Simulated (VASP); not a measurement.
# GaFeO (P1) in VASP: single point with PBE+U

Aim: the single point of GaFeO with PBE+U.

Everything below comes from runs of VASP 6.6.1. Logs are shortened: lines on timing, memory, paths and dates and some standing lists are left out, and cuts for length are marked.

## Step 1: The cell of the first run

The typed cell holds 6 atoms: a = 3.312 Å, b = 3.302 Å, c = 6.993 Å, α = 90.11°, β = 90.10°, γ = 89.72°.

## Step 2: Single point, PBE+U, collinear spin, ferrimagnetic start

Contents of POSCAR:

```
GaFeO
1.0
    3.3124690000      0.0080400000     -0.0028200000
    0.0080180000      3.3015620000     -0.0031470000
   -0.0059760000     -0.0066860000      6.9925950000
Fe O Ga
2 2 2
Direct
    0.9927390000      0.5030500000      0.0702070000
    0.5045260000      0.0109960000      0.9265550000
    0.0064980000      0.9982080000      0.9412870000
    0.5000610000      0.4841730000      0.0700610000
    0.9897900000      0.9961320000      0.2989590000
    0.4974940000      0.5096760000      0.7029450000
```

Contents of INCAR.step1:

```
  PREC = Accurate
  ENCUT = 520
  EDIFF = 1E-6
  ISMEAR = 0
  SIGMA = 0.2434
  LREAL = False
  LASPH = True
  NELM = 150
  ALGO = Normal
  ISIF = 2
  LWAVE = False
  LCHARG = True
  ISPIN = 2
  MAGMOM = -1.75 2.81 0.05 0.03 -0.03 0.01
  LMAXMIX = 4
  LDAU = True
  LDAUTYPE = 2
  LDAUL = 2 -1 -1
  LDAUU = 6.34 0 0
  LDAUJ = 0 0 0
  LDAUPRINT = 1
  GGA = PE
  NBANDS = 40
  NELECT = 53.0
```

Contents of KPOINTS.step1:

```
Automatic mesh
0
Gamma
  5 5 3
  0.5 0 0
```

Contents of INCAR.step2:

```
  PREC = Accurate
  ENCUT = 520
  EDIFF = 1E-6
  ISMEAR = -5
  SIGMA = 0.2434
  LREAL = False
  LASPH = True
  NELM = 150
  ALGO = Normal
  ISIF = 2
  LWAVE = False
  LCHARG = False
  ISPIN = 2
  MAGMOM = -1.75 2.81 0.05 0.03 -0.03 0.01
  LORBIT = 11
  LMAXMIX = 4
  LDAU = True
  LDAUTYPE = 2
  LDAUL = 2 -1 -1
  LDAUU = 6.34 0 0
  LDAUJ = 0 0 0
  LDAUPRINT = 1
  GGA = PE
  NBANDS = 40
  NEDOS = 2001
  ICHARG = 11
  NELECT = 53.0
```

Contents of KPOINTS.step2:

```
regular mesh
0
Gamma
  8 8 5
```

Potentials or basis: VASP PAW PBE potentials, release 64 (Fe, O, Ga_d).

Command:

```bash
$ cat potpaw_PBE.64/Fe/POTCAR potpaw_PBE.64/O/POTCAR potpaw_PBE.64/Ga_d/POTCAR > POTCAR
$ cp INCAR.step1 INCAR
$ cp KPOINTS.step1 KPOINTS
$ mpirun -np 1 vasp_std > vasp.out
$ cp INCAR.step2 INCAR
$ cp KPOINTS.step2 KPOINTS
$ mpirun -np 1 vasp_std > vasp.out
```

OUTCAR:

```text
PREC = Accurate
   ENCUT = 520
   EDIFF = 1E-6
   ISMEAR = -5
   LREAL = False
   LASPH = True
   NELM = 150
   ISIF = 2
   ISPIN = 2
   LORBIT = 11
   GGA = PE
   ICHARG = 11
   NELECT = 53.0

 ion  position               nearest neighbor table
   1  0.993  0.503  0.070-   4 1.63   4 1.68   3 1.87   3 1.89   5 2.28   5 2.32   2 2.51   2 2.53
                             2 2.55   2 2.60
   2  0.505  0.011  0.927-   3 1.65   3 1.67   4 1.86   4 2.01   6 2.27   6 2.27   1 2.51   1 2.53
                             1 2.55   1 2.60
   3  0.006  0.998  0.941-   2 1.65   2 1.67   1 1.87   1 1.89
   4  0.500  0.484  0.070-   1 1.63   1 1.68   2 1.86   2 2.01
   5  0.990  0.996  0.299-   1 2.28   1 2.32
   6  0.497  0.510  0.703-   2 2.27   2 2.27

  LATTYP: Found a triclinic cell.
 ALAT       =     3.3124799577
 B/A-ratio  =     2.3343204849
 C/A-ratio  =     0.9967073848
 COS(alpha) =     0.0003519502
 COS(beta)  =     0.0048565189
 COS(gamma) =     0.4268453671

  Lattice vectors:

 A1 = (  -3.3124690000,  -0.0080400000,   0.0028200000)
 A2 = (  -3.3064930000,  -0.0013540000,  -6.9897750000)
 A3 = (  -0.0080180000,  -3.3015620000,   0.0031470000)

Analysis of symmetry for initial positions (statically):
=====================================================================
 Subroutine PRICEL returns:
 Original cell was already a primitive cell.

 Routine SETGRP: Setting up the symmetry group for a
 triclinic supercell.

 Subroutine GETGRP returns: Found  1 space group operations
 (whereof  1 operations were pure point group operations)
 out of a pool of  2 trial point group operations.

The static configuration has the point symmetry C_1 .

Analysis of symmetry for dynamics (positions and initial velocities):
=====================================================================
 Subroutine PRICEL returns:
 Original cell was already a primitive cell.

 Routine SETGRP: Setting up the symmetry group for a
 triclinic supercell.

 Subroutine GETGRP returns: Found  1 space group operations
 (whereof  1 operations were pure point group operations)
 out of a pool of  2 trial point group operations.

The dynamic configuration has the point symmetry C_1 .

Analysis of structural, dynamic, and magnetic symmetry:
=====================================================================
 Subroutine PRICEL returns:
 Original cell was already a primitive cell.

 Routine SETGRP: Setting up the symmetry group for a
 triclinic supercell.

 Subroutine GETGRP returns: Found  1 space group operations
 (whereof  1 operations were pure point group operations)
 out of a pool of  2 trial point group operations.

The overall configuration has the point symmetry C_1 .

 Subroutine INISYM returns: Found  1 space group operations
 (whereof  1 operations are pure point group operations),
 and found     1 'primitive' translations

----------------------------------------------------------------------------------------

                                     Primitive cell

  volume of cell :      76.4727

  direct lattice vectors                    reciprocal lattice vectors
     3.312469000  0.008040000 -0.002820000     0.301891616 -0.000732913  0.000257301
     0.008018000  3.301562000 -0.003147000    -0.000734924  0.302888997  0.000288981
    -0.005976000 -0.006686000  6.992595000     0.000121417  0.000136019  0.143008659

  length of vectors
     3.312479958  3.301573236  6.992600750     0.301892615  0.302890026  0.143008775

  position of ions in fractional coordinates (direct lattice)
     0.992739000  0.503050000  0.070207000
     0.504526000  0.010996000  0.926555000
[... 119 lines left out ...]
   IVDW    =     0    specifies the selected vdW correction
   LEPSILON=     F    determine dielectric tensor
   LRPA    =     F    only Hartree local field effects (RPA)
 spin polarized calculation
 Fermi weights with tetrahedron method with Bloechl corrections
  energy-cutoff  :      520.00
  volume of cell :       76.47
 maximum number of plane-waves:      2085
 NGX is ok and might be reduce to    28

atom =   1  type =  1  l = 2

 onsite density matrix

spin component  1

  0.1083  0.0473  0.0019 -0.0012  0.0030
  0.0473  0.8846  0.0705 -0.0067  0.0177
  0.0019  0.0705  0.2029  0.0032 -0.1711
 -0.0012 -0.0067  0.0032  0.0957 -0.0013
  0.0030  0.0177 -0.1711 -0.0013  0.3679

spin component  2

  1.0344 -0.0026 -0.0008 -0.0021  0.0004
 -0.0026  0.9820  0.0001  0.0007  0.0006
 -0.0008  0.0001  0.9964 -0.0005 -0.0464
 -0.0021  0.0007 -0.0005  1.0222  0.0016
  0.0004  0.0006 -0.0464  0.0016  1.1679

 occupancies and eigenvectors

  o =  0.0884  v =  0.0325 -0.0864  0.7988 -0.3324  0.4928  0.0000  0.0000  0.0000  0.0000  0.0000      0.0000  0.0000  0.0000  0.0000  0.0000  0.0000  0.0000  0.0000  0.0000  0.0000
  o =  0.0965  v = -0.1185  0.0276 -0.2730 -0.9377 -0.1772  0.0000  0.0000  0.0000  0.0000  0.0000      0.0000  0.0000  0.0000  0.0000  0.0000  0.0000  0.0000  0.0000  0.0000  0.0000
  o =  0.1055  v =  0.9905 -0.0546 -0.0592 -0.1007 -0.0468  0.0000  0.0000  0.0000  0.0000  0.0000      0.0000  0.0000  0.0000  0.0000  0.0000  0.0000  0.0000  0.0000  0.0000  0.0000
  o =  0.4742  v =  0.0109  0.0518 -0.5230 -0.0083  0.8506  0.0000  0.0000  0.0000  0.0000  0.0000      0.0000  0.0000  0.0000  0.0000  0.0000  0.0000  0.0000  0.0000  0.0000  0.0000
  o =  0.8948  v = -0.0600 -0.9930 -0.1011  0.0080 -0.0009  0.0000  0.0000  0.0000  0.0000  0.0000      0.0000  0.0000  0.0000  0.0000  0.0000  0.0000  0.0000  0.0000  0.0000  0.0000
  o =  0.9819  v =  0.0000  0.0000  0.0000  0.0000  0.0000  0.0481  0.9966 -0.0622 -0.0145 -0.0187      0.0000  0.0000  0.0000  0.0000  0.0000  0.0000  0.0000  0.0000  0.0000  0.0000
  o =  0.9846  v =  0.0000  0.0000  0.0000  0.0000  0.0000  0.0178  0.0641  0.9673  0.0025  0.2448      0.0000  0.0000  0.0000  0.0000  0.0000  0.0000  0.0000  0.0000  0.0000  0.0000
  o =  1.0219  v =  0.0000  0.0000  0.0000  0.0000  0.0000  0.1674  0.0059 -0.0029  0.9858 -0.0122      0.0000  0.0000  0.0000  0.0000  0.0000  0.0000  0.0000  0.0000  0.0000  0.0000
  o =  1.0349  v =  0.0000  0.0000  0.0000  0.0000  0.0000  0.9845 -0.0509 -0.0130 -0.1670 -0.0052      0.0000  0.0000  0.0000  0.0000  0.0000  0.0000  0.0000  0.0000  0.0000  0.0000
  o =  1.1797  v =  0.0000  0.0000  0.0000  0.0000  0.0000 -0.0039 -0.0028  0.2456 -0.0106 -0.9693      0.0000  0.0000  0.0000  0.0000  0.0000  0.0000  0.0000  0.0000  0.0000  0.0000

atom =   2  type =  1  l = 2

 onsite density matrix

spin component  1

  1.0284  0.0009 -0.0003  0.0034  0.0005
  0.0009  0.9829  0.0077  0.0004 -0.0105
 -0.0003  0.0077  1.0012  0.0001 -0.0558
  0.0034  0.0004  0.0001  1.0189 -0.0012
  0.0005 -0.0105 -0.0558 -0.0012  1.1562

spin component  2

  0.1031  0.0117 -0.0059  0.0027  0.0014
  0.0117  0.8192 -0.2191 -0.0095 -0.0574
 -0.0059 -0.2191  0.2594  0.0046 -0.1630
  0.0027 -0.0095  0.0046  0.0924 -0.0013
  0.0014 -0.0574 -0.1630 -0.0013  0.3576

 occupancies and eigenvectors

  o =  0.0773  v =  0.0000  0.0000  0.0000  0.0000  0.0000  0.0347  0.2770  0.8040 -0.0338  0.5239      0.0000  0.0000  0.0000  0.0000  0.0000  0.0000  0.0000  0.0000  0.0000  0.0000
  o =  0.0916  v =  0.0000  0.0000  0.0000  0.0000  0.0000  0.2424 -0.0261 -0.0247 -0.9691 -0.0269      0.0000  0.0000  0.0000  0.0000  0.0000  0.0000  0.0000  0.0000  0.0000  0.0000
  o =  0.1036  v =  0.0000  0.0000  0.0000  0.0000  0.0000  0.9694 -0.0183 -0.0141  0.2438 -0.0171      0.0000  0.0000  0.0000  0.0000  0.0000  0.0000  0.0000  0.0000  0.0000  0.0000
  o =  0.4641  v =  0.0000  0.0000  0.0000  0.0000  0.0000  0.0058 -0.1693 -0.4967 -0.0049  0.8512      0.0000  0.0000  0.0000  0.0000  0.0000  0.0000  0.0000  0.0000  0.0000  0.0000
  o =  0.8951  v =  0.0000  0.0000  0.0000  0.0000  0.0000 -0.0164 -0.9453  0.3255  0.0130  0.0021      0.0000  0.0000  0.0000  0.0000  0.0000  0.0000  0.0000  0.0000  0.0000  0.0000
  o =  0.9786  v = -0.0160  0.7497 -0.6425 -0.0091 -0.1574  0.0000  0.0000  0.0000  0.0000  0.0000      0.0000  0.0000  0.0000  0.0000  0.0000  0.0000  0.0000  0.0000  0.0000  0.0000
  o =  0.9867  v = -0.0125  0.6583  0.7018 -0.0002  0.2721  0.0000  0.0000  0.0000  0.0000  0.0000      0.0000  0.0000  0.0000  0.0000  0.0000  0.0000  0.0000  0.0000  0.0000  0.0000
  o =  1.0178  v =  0.3048  0.0000  0.0074 -0.9524 -0.0060  0.0000  0.0000  0.0000  0.0000  0.0000      0.0000  0.0000  0.0000  0.0000  0.0000  0.0000  0.0000  0.0000  0.0000  0.0000
  o =  1.0295  v = -0.9522 -0.0214  0.0030 -0.3047  0.0003  0.0000  0.0000  0.0000  0.0000  0.0000      0.0000  0.0000  0.0000  0.0000  0.0000  0.0000  0.0000  0.0000  0.0000  0.0000
  o =  1.1750  v = -0.0031  0.0643  0.3077  0.0074 -0.9493  0.0000  0.0000  0.0000  0.0000  0.0000      0.0000  0.0000  0.0000  0.0000  0.0000  0.0000  0.0000  0.0000  0.0000  0.0000

 number of electron      52.9999999 magnetization       0.0240213

 Free energy of the ion-electron system (eV)
  ---------------------------------------------------
  ext. energy  EPLUGINS =         0.00000000
  ---------------------------------------------------
  free energy    TOTEN  =       -27.53826938 eV

  energy without entropy =      -27.53826938  energy(sigma->0) =      -27.53826938

 E-fermi :   5.9186     XC(G=0): -11.0376

 val. band max:        5.9895471182   @ k =  -0.3750   0.3750   0.4000
 cond. band min:       5.7933079557   @ k =   0.5000  -0.0000  -0.0000
 fundamental gap:     -0.1962391625
 Fermi energy:         5.9186339954

 spin component 1

 k-point     1 :       0.0000    0.0000    0.0000
  band No.  band energies     occupation
      1     -17.4018      1.00000
      2     -16.1094      1.00000
      3      -9.2361      1.00000
      4      -9.2124      1.00000
      5      -9.1825      1.00000
      6      -9.1620      1.00000
[... 1961 lines left out ...]
     37      14.8148      0.00000
     38      15.1277      0.00000

 [... further k-points ...]

 [bands above 38 left out]

------------------------ aborting loop because EDIFF is reached ----------------------------------------

  FORCE on cell =-STRESS in cart. coord.  units (eV):
  Direction    XX          YY          ZZ          XY          YZ          ZX
  --------------------------------------------------------------------------------------
  -------------------------------------------------------------------------------------
  Total       39.7514849     22.1596994     11.1228454      0.1962684      1.4507814      0.0743962
  in kB      832.8322862    464.2672631    233.0344337      4.1120132     30.3952816      1.5586724
  external PRESSURE =     510.0446610 kB  Pullay stress =       0.0000000 kB

 VOLUME and BASIS-vectors are now :
 -----------------------------------------------------------------------------
  energy-cutoff  :      520.00
  volume of cell :       76.47
      direct lattice vectors                 reciprocal lattice vectors
     3.312469000  0.008040000 -0.002820000     0.301891616 -0.000732913  0.000257301
     0.008018000  3.301562000 -0.003147000    -0.000734924  0.302888997  0.000288981
    -0.005976000 -0.006686000  6.992595000     0.000121417  0.000136019  0.143008659

 POSITION                                       TOTAL-FORCE (eV/Angst)
 -----------------------------------------------------------------------------------
      3.29203      1.66836      0.48655         1.395442      0.288009      1.841855
      1.66578      0.03417      6.47757         0.340991     -0.623686     -1.664448
      0.02390      3.28940      6.57888        -0.357863     -0.322501     -2.147898
      1.65990      1.60208      0.48697        -1.382933      0.592751      2.390374
      3.28485      3.29475      2.08457         0.040354      0.163203      4.714260
      1.64782      1.68203      4.91240        -0.035991     -0.097775     -5.134143
 -----------------------------------------------------------------------------------
    total drift:                               -0.001333      0.001133     -0.006890

  FREE ENERGIE OF THE ION-ELECTRON SYSTEM (eV)
  ---------------------------------------------------
  free  energy   TOTEN  =       -27.5382693805 eV

  energy  without entropy=      -27.5382693805  energy(sigma->0) =      -27.53826938

 total charge

# of ion       s       p       d       tot
------------------------------------------
    1        0.581   0.965   6.795   8.341
    2        0.580   0.939   6.752   8.271
    3        1.590   3.665   0.000   5.254
    4        1.589   3.647   0.000   5.236
    5        1.112   0.431   9.964  11.507
    6        1.115   0.456   9.963  11.533
--------------------------------------------------
tot          6.566  10.103  33.474  50.142

 magnetization (x)

# of ion       s       p       d       tot
------------------------------------------
    1       -0.031  -0.028  -3.524  -3.583
    2        0.031   0.028   3.539   3.598
    3        0.001   0.020   0.000   0.021
    4       -0.001  -0.010   0.000  -0.010
    5       -0.016   0.053  -0.002   0.035
    6        0.013  -0.046   0.004  -0.029
--------------------------------------------------
tot         -0.003   0.017   0.017   0.031
```

It took 41 min on 1 thread of AMD EPYC, shared host; peak memory 0.72 GiB.

What came out:

- Net moment: 0.02 μB per cell
- Site moments: Fe -3.58, +3.60; O +0.02, -0.01; Ga +0.04, -0.03 μB
- Valence electrons inside the program's atomic spheres: Fe 8.34, 8.27; O 5.25, 5.24; Ga 11.51, 11.53

Levels at points of the mesh, in eV from the Fermi level:
Spin up:
```tsv
k point	band 23	band 24	band 25	band 26	band 27	band 28	band 29	band 30
(0.00, 0.00, 0.00)	-3.89	-3.62	-2.75	-1.17	-0.79	1.45	1.77	2.14
(0.50, 0.00, 0.00)	-3.76	-3.64	-1.60	-1.16	-0.33	-0.06	1.24	2.93
(0.00, 0.50, 0.00)	-5.03	-3.90	-3.31	-2.10	-0.90	0.22	1.68	1.75
(0.50, 0.50, 0.00)	-3.36	-2.42	-1.64	-1.24	-0.67	0.30	0.68	1.74
```
Spin down:
| k point | band 22 | band 23 | band 24 | band 25 | band 26 | band 27 | band 28 | band 29 | band 30 | band 31 |
| --- | --- | --- | --- | --- | --- | --- | --- | --- | --- | --- |
| (0.00, 0.00, 0.00) | -4.79 | -4.01 | -3.40 | -2.75 | -1.46 | -0.61 | 1.38 | 1.66 | 2.02 | 2.75 |
| (0.50, 0.00, 0.00) | -4.10 | -3.54 | -3.48 | -1.41 | -1.35 | -0.20 | -0.13 | 1.23 | 2.38 | 3.18 |
| (0.00, 0.50, 0.00) | -5.59 | -4.92 | -3.63 | -3.31 | -2.23 | -1.18 | 0.38 | 1.51 | 1.75 | 2.16 |
| (0.50, 0.50, 0.00) | -3.96 | -3.30 | -2.30 | -1.59 | -1.48 | -0.55 | 0.59 | 0.65 | 1.88 | 2.76 |

Eigenvalues of the final occupation matrices:
```csv
site,spin,trace,eigenvalues
site 1 d,1,1.66,0.09 0.10 0.11 0.47 0.89
site 1 d,2,5.20,0.98 0.98 1.02 1.03 1.18
site 2 d,1,5.19,0.98 0.99 1.02 1.03 1.18
site 2 d,2,1.63,0.08 0.09 0.10 0.46 0.90
```

Caveat: the k points lie up to 0.38 Å⁻¹ apart; the cell carries a net charge on a neutralising background, which shifts energy and pressure; the cell is charged against a uniform background, so pressure and absolute levels hang on convention.
